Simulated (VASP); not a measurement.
Here is a VASP 6.6.1 calculation.

INCAR

```
PREC     = Accurate       # precision mode
ENCUT    = 600            # plane-wave cutoff, eV
EDIFF    = 1E-6           # SCF threshold, eV
ISMEAR   = -1             # smearing method
SIGMA    = 0.01           # smearing width, eV
LREAL    = F              # projectors in reciprocal space
LASPH    = T              # aspherical terms in the spheres
NELM     = 120            # most SCF steps
ALGO     = Normal         # electronic algorithm
ISIF     = 2              # what is computed and relaxed
LWAVE    = F              # write WAVECAR
LCHARG   = F              # write CHGCAR
GGA      = CA             # functional
NBANDS   = 26             # bands
GGA_COMPAT= F
```

KPOINTS

```
Automatic mesh
0
Gamma
  10 10 3
```

File POSCAR:

```
SiC
1.0
    3.0939615128      0.0000000290      0.0000000000
   -1.5469807815      2.6794492539      0.0000000000
    0.0000000000      0.0000000000     10.1287833594
Si C
4 4
Direct
    0.6691120067      0.3314694782      0.9375825938
    0.3314694786      0.6691120067      0.4375825938
    0.0019461712     -0.0027057152      0.6875852558
   -0.0027057152      0.0019461712      0.1875852558
    0.6703048491      0.3291224066      0.7501249660
    0.3291224070      0.6703048491      0.2501249660
   -0.0003494082      0.0011002125      0.5007061845
    0.0011002125     -0.0003494082      0.0007061845
```

Potentials or basis: VASP PAW LDA potentials, release 64 (Si, C).

Command:

```bash
$ cat potpaw_LDA.64/Si/POTCAR potpaw_LDA.64/C/POTCAR > POTCAR
$ mpirun -np 1 vasp_std > vasp.out
```

Task: Estimate the largest force.

Result: 0.205 eV/Å.

Task: What does it give for the pressure?

Result: -7.2 GPa.

Task: Estimate the band gap on the k mesh.

Result: 2.10 eV (least direct gap 3.24 eV).

Stress tensor (GPa, compression positive):
```
-7.15 -0.51  0.00
-0.51 -7.73 -0.01
 0.00 -0.01 -6.80
```

Caveat: the cell stands under tension. A k mesh can miss the band edges.

Run time: the LDA single point behind this (8 atoms in its input) took 3 min (wall time) on one MPI rank of Intel Xeon Platinum 8259CL (Skylake/Cascade Lake). The host was shared, so the time is rough.
